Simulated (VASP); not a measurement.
# HfB (R3m) in VASP: further runs

The runs below take HfB through single point, relaxation of cell and atoms, with PBE.

Program: VASP 6.6.1. These are calculated values, not measurements. Logs are shortened: lines on timing, memory, paths and dates and some standing lists are left out, and cuts for length are marked.

## 1. The cell of the first run

It takes space group R3m (No. 160, trigonal). The conventional cell has a = 3.382 Å, b = 3.382 Å, c = 7.439 Å, α = 90.00°, β = 90.00°, γ = 120.00°. Within 2.8 Å of Hf (site symmetry 3m) lie 6 B at 2.11 to 2.58 Å. Within 2.8 Å of B (site symmetry 3m) lie 6 Hf at 2.11 to 2.58 Å.

## 2. Single point, PBE

INCAR reads:

```
PREC = Accurate ; ENCUT = 520
EDIFF = 1E-6 ; ISMEAR = 0
SIGMA = 0.1 ; LREAL = False
LASPH = True ; NELM = 60
ALGO = Normal ; ISIF = 2
LWAVE = False ; LCHARG = False
GGA = PE ; NBANDS = 14
```

KPOINTS reads:

```
regular mesh
0
Gamma
  6 6 6
```

POSCAR reads:

```
HfB
1.0
    1.6908557600      0.9762160300      2.4797627300
   -1.6908557600      0.9762160300      2.4797627300
    0.0000000000     -1.9524320600      2.4797627300
Hf B
1 1
Direct
    0.4700077800      0.4700077800      0.4700077800
    0.0299922200      0.0299922200      0.0299922200
```

Potentials or basis: VASP PAW PBE potentials, release 64 (Hf_pv, B).

Run with:

```
$ cat potpaw_PBE.64/Hf_pv/POTCAR potpaw_PBE.64/B/POTCAR > POTCAR
$ mpirun -np 1 vasp_std > vasp.out
```

OUTCAR:

```text
PREC = Accurate
   ENCUT = 520
   EDIFF = 1E-6
   ISMEAR = 0
   LREAL = False
   LASPH = True
   NELM = 60
   ISIF = 2
   GGA = PE

 ion  position               nearest neighbor table
   1  0.470  0.470  0.470-   2 2.11   2 2.11   2 2.11   2 2.58   2 2.58   2 2.58
   2  0.030  0.030  0.030-   1 2.11   1 2.11   1 2.11   1 2.58   1 2.58   1 2.58

  LATTYP: Found a trigonal (rhomboedric) cell.
 ALAT       =     3.1561391202
 COS(alpha) =     0.4259749527

  Lattice vectors:

 A1 = (   1.6908557600,   0.9762160300,   2.4797627300)
 A2 = (  -1.6908557600,   0.9762160300,   2.4797627300)
 A3 = (   0.0000000000,  -1.9524320600,   2.4797627300)

Analysis of symmetry for initial positions (statically):
=====================================================================
 Subroutine PRICEL returns:
 Original cell was already a primitive cell.

 Routine SETGRP: Setting up the symmetry group for a
 trigonal (rhombohedral) supercell.

 Subroutine GETGRP returns: Found  6 space group operations
 (whereof  6 operations were pure point group operations)
 out of a pool of 12 trial point group operations.

The static configuration has the point symmetry C_3v.

Analysis of symmetry for dynamics (positions and initial velocities):
=====================================================================
 Subroutine PRICEL returns:
 Original cell was already a primitive cell.

 Routine SETGRP: Setting up the symmetry group for a
 trigonal (rhombohedral) supercell.

 Subroutine GETGRP returns: Found  6 space group operations
 (whereof  6 operations were pure point group operations)
 out of a pool of 12 trial point group operations.

The dynamic configuration has the point symmetry C_3v.

 Subroutine INISYM returns: Found  6 space group operations
 (whereof  6 operations are pure point group operations),
 and found     1 'primitive' translations

----------------------------------------------------------------------------------------

                                     Primitive cell

  volume of cell :      24.5592

  direct lattice vectors                    reciprocal lattice vectors
     1.690855760  0.976216030  2.479762730     0.295708251  0.170727238  0.134421463
    -1.690855760  0.976216030  2.479762730    -0.295708251  0.170727238  0.134421463
     0.000000000 -1.952432060  2.479762730     0.000000000 -0.341454476  0.134421463

  length of vectors
     3.156139119  3.156139119  3.156139120     0.366960883  0.366960883  0.366960882

  position of ions in fractional coordinates (direct lattice)
     0.470007780  0.470007780  0.470007780
     0.029992220  0.029992220  0.029992220

  ion indices of the primitive-cell ions
   primitive index   ion index
                 1           1
                 2           2

----------------------------------------------------------------------------------------

 KPOINTS: regular mesh

Automatic generation of k-mesh.
 Grid dimensions read from file:
 generate k-points for:    6    6    6

 Generating k-lattice:

  Cartesian coordinates                     Fractional coordinates (reciprocal lattice)
     0.049284709  0.028454540  0.022403577     0.166666667 -0.000000000  0.000000000
    -0.049284709  0.028454540  0.022403577    -0.000000000  0.166666667  0.000000000
     0.000000000 -0.056909079  0.022403577     0.000000000  0.000000000  0.166666667

  Length of vectors
     0.061160147  0.061160147  0.061160147

  Shift w.r.t. Gamma in fractional coordinates (k-lattice)
     0.000000000  0.000000000  0.000000000

 Subroutine IBZKPT returns following result:
 ===========================================

 Found     32 irreducible k-points:

 Following reciprocal coordinates:
            Coordinates               Weight
  0.000000  0.000000  0.000000      1.000000
  0.166667 -0.000000  0.000000      6.000000
  0.333333 -0.000000  0.000000      6.000000
  0.500000 -0.000000 -0.000000      3.000000
  0.166667  0.166667  0.000000      6.000000
  0.333333  0.166667  0.000000     12.000000
[... 16 lines left out ...]
  0.500000  0.500000  0.166667      6.000000
 -0.333333  0.500000  0.166667     12.000000
 [... further k-points ...]
   k-points           NKPTS =     32   k-points in BZ     NKDIM =     32   number of bands    NBANDS=     14
   number of dos      NEDOS =    301   number of ions     NIONS =      2
   total plane-waves  NPLWV =  13824
   dimension x,y,z NGX =    24 NGY =   24 NGZ =   24
   dimension x,y,z NGXF=    48 NGYF=   48 NGZF=   48
   ions per type =               1   1
   NGX,Y,Z   is equivalent  to a cutoff of  12.64, 12.64, 12.64 a.u.
   NGXF,Y,Z  is equivalent  to a cutoff of  25.28, 25.28, 25.28 a.u.
 SYSTEM =  unknown system
   PREC   = accura    normal or accurate (medium, high low for compatibility)
   ISTART =      0    job   : 0-new  1-cont  2-samecut
   ICHARG =      2    charge: 1-file 2-atom 10-const
   ISPIN  =      1    spin polarized calculation?
   LNONCOLLINEAR =      F non collinear calculations
   LSORBIT =      F    spin-orbit coupling
   LASPH  =      T    aspherical Exc in radial PAW
   ENCUT  =  520.0 eV  38.22 Ry    6.18 a.u.   5.87  5.87  5.87*2*pi/ulx,y,z
   NELM   =     60;   NELMIN=  2; NELMDL= -5     # of ELM steps
   EDIFF  = 0.1E-05   stopping-criterion for ELM
   LREAL  =      F    real-space projection
[... 7 lines left out ...]
   TEBEG  =    0.0;   TEEND  =   0.0 temperature during run
   PSTRESS=    0.0 pullay stress
   NELECT =      13.0000    total number of electrons
   NUPDOWN=      -1.0000    fix difference up-down
   EMIN   =  10.00;   EMAX   =-10.00  energy-range for DOS
   EFERMI =   0.00;   METHOD = LEGACY
   ISMEAR =     0;   SIGMA  =   0.10  broadening in eV -4-tet -1-fermi 0-gaus
   EFERMI_NEDOS =   21; number of points for ismear=-14 and -15
   IALGO  =     38    algorithm
   IMIX   =      4    mixing-type and parameters
     AMIX     =   0.40;   BMIX     =  1.00
     AMIX_MAG =   1.60;   BMIX_MAG =  1.00
  volume/ion in A,a.u.               =      12.28        82.87
  Fermi-wavevector in a.u.,A,eV,Ry     =   1.324295  2.502554 23.861307  1.753757
  Thomas-Fermi vector in A             =   2.453840
   LORBIT       =      0    0 simple, 1 ext, 2 COOP (PROOUT), +10 PAW based schemes
   GGA     = PE    functional components
   LHFCALC =     F    Hartree Fock is set to
   AEXX    =    0.0000 exact exchange contribution
   IVDW    =     0    specifies the selected vdW correction
   LEPSILON=     F    determine dielectric tensor
   LRPA    =     F    only Hartree local field effects (RPA)
 non-spin polarized calculation
 Gauss-broadening in eV      SIGMA  =   0.10
  energy-cutoff  :      520.00
  volume of cell :       24.56
 maximum number of plane-waves:       678
   NGX = 11   NGY = 11   NGZ = 11

 number of electron      13.0000002 magnetization

 Free energy of the ion-electron system (eV)
  ---------------------------------------------------
  ext. energy  EPLUGINS =         0.00000000
  ---------------------------------------------------
  free energy    TOTEN  =       -16.17587995 eV

  energy without entropy =      -16.16865084  energy(sigma->0) =      -16.17226539

 E-fermi :   5.5093     XC(G=0): -12.2806

 val. band max:        5.5061204907   @ k =   0.1667   0.1667   0.0000
 cond. band min:       5.5821494066   @ k =   0.5000  -0.0000  -0.0000
 fundamental gap:      0.0760289159
 Fermi energy:         5.5092785758

 k-point     1 :       0.0000    0.0000    0.0000
  band No.  band energies     occupation
      1     -23.2717      2.00000
      2     -23.2717      2.00000
      3     -23.0877      2.00000
      4      -4.3544      2.00000
      5       5.6869      0.01199
      6       5.6869      0.01199
      7       6.9224      0.00000
      8       7.8459      0.00000
      9       7.8459      0.00000
     10      11.7105      0.00000
     11      12.4783      0.00000
     12      12.4783      0.00000
     13      16.9169      0.00000
     14      18.3824      0.00000

 k-point     2 :       0.1667   -0.0000    0.0000
  band No.  band energies     occupation
      1     -23.4459      2.00000
      2     -23.2820      2.00000
      3     -23.1308      2.00000
      4      -3.5976      2.00000
      5       4.4285      2.00000
      6       5.4758      1.36386
      7       7.1847      0.00000
      8       7.4868      0.00000
      9       8.1109      0.00000
     10      10.2808      0.00000
     11      14.4331      0.00000
     12      15.0352      0.00000
     13      17.8318      0.00000
     14      19.6458      0.00000

 k-point     3 :       0.3333   -0.0000    0.0000
  band No.  band energies     occupation
      1     -23.8050      2.00000
      2     -23.3025      2.00000
      3     -23.1854      2.00000
      4      -1.7423      2.00000
      5       2.6089      2.00000
      6       4.3980      2.00000
      7       6.1195      0.00000
      8       8.8148      0.00000
      9       9.0520      0.00000
     10      11.4549      0.00000
     11      15.0838      0.00000
     12      16.8281      0.00000
     13      19.2411      0.00000
     14      20.3241      0.00000
[... 324 lines left out ...]
 k-point    23 :       0.5000    0.5000    0.1667
  band No.  band energies     occupation
      1     -23.8623      2.00000
      2     -23.5429      2.00000
      3     -23.4517      2.00000
      4      -0.8777      2.00000
      5       2.7630      2.00000
      6       3.8032      2.00000
      7       5.3202      1.99249
      8       9.1805      0.00000
      9      12.8025      0.00000
     10      13.6110      0.00000
     11      13.8842      0.00000
     12      15.3150      0.00000
     13      18.1298      0.00000
     14      19.9329      0.00000

 k-point    24 :      -0.3333    0.5000    0.1667
  band No.  band energies     occupation
      1     -23.8134      2.00000
      2     -23.6202      2.00000
      3     -23.4529      2.00000
      4      -0.5966      2.00000
      5       3.1419      2.00000
      6       4.0699      2.00000
      7       4.9159      2.00000
      8       9.4960      0.00000
      9      11.5773      0.00000
     10      12.6798      0.00000
     11      14.0035      0.00000
     12      15.6465      0.00000
     13      18.6215      0.00000
     14      20.3421      0.00000

 [... further k-points ...]

------------------------ aborting loop because EDIFF is reached ----------------------------------------

  FORCE on cell =-STRESS in cart. coord.  units (eV):
  Direction    XX          YY          ZZ          XY          YZ          ZX
  --------------------------------------------------------------------------------------
  -------------------------------------------------------------------------------------
  Total        7.9955831      7.9955831      3.3369282      0.0000000      0.0000000      0.0000000
  in kB      521.6111300    521.6111319    217.6925524      0.0000000      0.0000000      0.0000000
  external PRESSURE =     420.3049381 kB  Pullay stress =       0.0000000 kB

 VOLUME and BASIS-vectors are now :
 -----------------------------------------------------------------------------
  energy-cutoff  :      520.00
  volume of cell :       24.56
      direct lattice vectors                 reciprocal lattice vectors
     1.690855760  0.976216030  2.479762730     0.295708251  0.170727238  0.134421463
    -1.690855760  0.976216030  2.479762730    -0.295708251  0.170727238  0.134421463
     0.000000000 -1.952432060  2.479762730     0.000000000 -0.341454476  0.134421463

 POSITION                                       TOTAL-FORCE (eV/Angst)
 -----------------------------------------------------------------------------------
      0.00000      0.00000      3.49652         0.000000     -0.000000      3.652050
      0.00000      0.00000      0.22312         0.000000      0.000000     -3.652050
 -----------------------------------------------------------------------------------
    total drift:                               -0.000000     -0.000000      0.000510

  FREE ENERGIE OF THE ION-ELECTRON SYSTEM (eV)
  ---------------------------------------------------
  free  energy   TOTEN  =       -16.1758799466 eV

  energy  without entropy=      -16.1686508422  energy(sigma->0) =      -16.17226539
```

It took 4.1 s on 1 thread of AMD EPYC 9R45 (Zen 5), shared host; peak memory 0.11 GiB.

Results:

```
Free energy            : -16.1759 eV
Pressure               : 42.0 GPa
Largest force          : 3.652 eV/Å
Band gap on the k mesh : zero (an odd number of electrons rules out a gap without spin polarisation)
```

Forces on the atoms (eV/Å):
```
Hf   0.000  0.000  3.652
B    0.000  0.000 -3.652
```

Levels at points of the mesh, in eV from the Fermi level:
```
           k point  band 5  band 6  band 7  band 8  band 9  band 10
(0.00, 0.00, 0.00)    0.18    0.18    1.41    2.34    2.34     6.20
(0.50, 0.00, 0.00)   -4.34   -1.60    0.07    4.56    4.63     6.69
(0.50, 0.50, 0.00)   -2.45   -1.18    1.30    4.05    6.04     6.60
(0.50, 0.50, 0.50)   -3.19   -2.63   -2.63    6.83    6.83     7.02
```

Caveat: the k points lie up to 0.38 Å⁻¹ apart, too coarse for converged energies and pressures of a metal; spin-orbit coupling is left out, which moves the levels of the heavy elements; an odd number of electrons without spin polarisation forces a metal; a magnetic or distorted state may lie lower.

## 3. Relaxation of cell and atoms, PBE

INCAR reads:

```
PREC     = Accurate       # precision mode
ENCUT    = 600            # plane-wave cutoff, eV
EDIFF    = 1E-6           # SCF threshold, eV
ISMEAR   = 0              # smearing method
SIGMA    = 0.1            # smearing width, eV
LREAL    = F              # projectors in reciprocal space
LASPH    = T              # aspherical terms in the spheres
NELM     = 60             # most SCF steps
ALGO     = Normal         # electronic algorithm
ISIF     = 3              # what is computed and relaxed
LWAVE    = F              # write WAVECAR
LCHARG   = F              # write CHGCAR
GGA      = PE             # functional
IBRION   = 2              # ionic algorithm
NSW      = 90             # ionic steps
EDIFFG   = -0.04          # ionic threshold
```

KPOINTS is that of step 2.

POSCAR is that of step 2.

Potentials or basis: VASP PAW PBE potentials, release 64 (Hf_pv, B).

Run with:

```
$ cat potpaw_PBE.64/Hf_pv/POTCAR potpaw_PBE.64/B/POTCAR > POTCAR
$ mpirun -np 1 vasp_std > vasp.out
```

It took 65 s on 1 thread of AMD EPYC 9R45 (Zen 5), shared host; peak memory 0.14 GiB.

Results (log left out):

```
Free energy                           : -17.4853 eV
Relaxed volume                        : 14.14 Å³/atom
Relaxed cell                          : a = 3.427 Å, b = 3.427 Å, c = 3.427 Å, α = 59.70°, β = 59.70°, γ = 59.70°
Space group after relaxing (to 0.1 Å) : Fm-3m (No. 225)
Energy gained by relaxing             : 654.2 meV/atom
Ionic steps                           : 19
Pressure after relaxing               : 0.0 GPa
Largest force after relaxing          : 0.017 eV/Å
Band gap on the k mesh                : zero (an odd number of electrons rules out a gap without spin polarisation)
```

Forces on the atoms (eV/Å):
```
Hf   0.000  0.000  0.017
B    0.000  0.000 -0.017
```

Stress tensor (GPa, compression positive):
```
 0.13  0.00  0.00
 0.00  0.13  0.00
 0.00  0.00 -0.27
```

The path:
```
step  energy change (eV)  largest force (eV/Å)  pressure (GPa)  volume (Å³)
   1              0.0000                3.6523           42.04        24.56
   2             -0.0490                0.1171          -28.04        37.76
   3             -0.9432                1.2043           -7.60        30.25
   4             -0.9463                1.2947           -5.89        29.92
   5             -0.9463                1.3275           -5.29        29.81
   6             -1.1115                0.8362           -0.79        28.57
   7             -1.1580                0.2812            4.69        27.57
   8             -1.1980                0.2835           -1.92        28.63
   9             -1.1983                0.2402           -1.47        28.55
  10             -1.2480                0.4071           -0.47        28.37
  11             -1.2317                0.8998            5.01        27.59
  12             -1.2834                0.6257            1.62        28.06
  13             -1.3009                0.0894           -2.13        28.63
  14             -1.3031                0.2172           -1.30        28.49
  15             -1.3059                0.0085            1.98        27.96
  16             -1.3070                0.0705            0.84        28.14
  17             -1.3080                0.0511           -0.33        28.33
  18             -1.3081                0.0266           -0.09        28.29
  19             -1.3084                0.0168           -0.01        28.28
```

Final structure:
```yaml
crystal:
  lattice:
    - [1.70602, 0.98497, 2.80474]
    - [-1.70602, 0.98497, 2.80474]
    - [0.00000, -1.96994, 2.80474]
  atoms:
    - { symbol: Hf, position: [0.49988, 0.49988, 0.49988] }
    - { symbol: B, position: [0.00012, 0.00012, 0.00012] }
```

Levels at points of the mesh, in eV from the Fermi level:
```tsv
k point	band 4	band 5	band 6	band 7	band 8	band 9	band 10
(0.00, 0.00, 0.00)	-8.93	2.17	2.26	2.26	3.72	3.77	3.77
(0.50, 0.00, 0.00)	-4.42	-4.29	-1.00	-0.94	5.79	5.88	6.66
(0.50, 0.50, 0.00)	-6.18	-1.07	-0.59	2.09	2.15	5.56	6.94
(0.50, 0.50, 0.50)	-4.43	-4.34	-0.92	-0.92	5.80	5.80	6.62
```

Caveat: the k points lie up to 0.38 Å⁻¹ apart in the final cell, too coarse for converged energies and pressures of a metal; the volume moved by over 15 % at a fixed basis, so the end points are rough; spin-orbit coupling is left out, which moves the levels of the heavy elements; an odd number of electrons without spin polarisation forces a metal; a magnetic or distorted state may lie lower.

The gap in the log of VASP goes by the Fermi energy; the results here count the filled bands.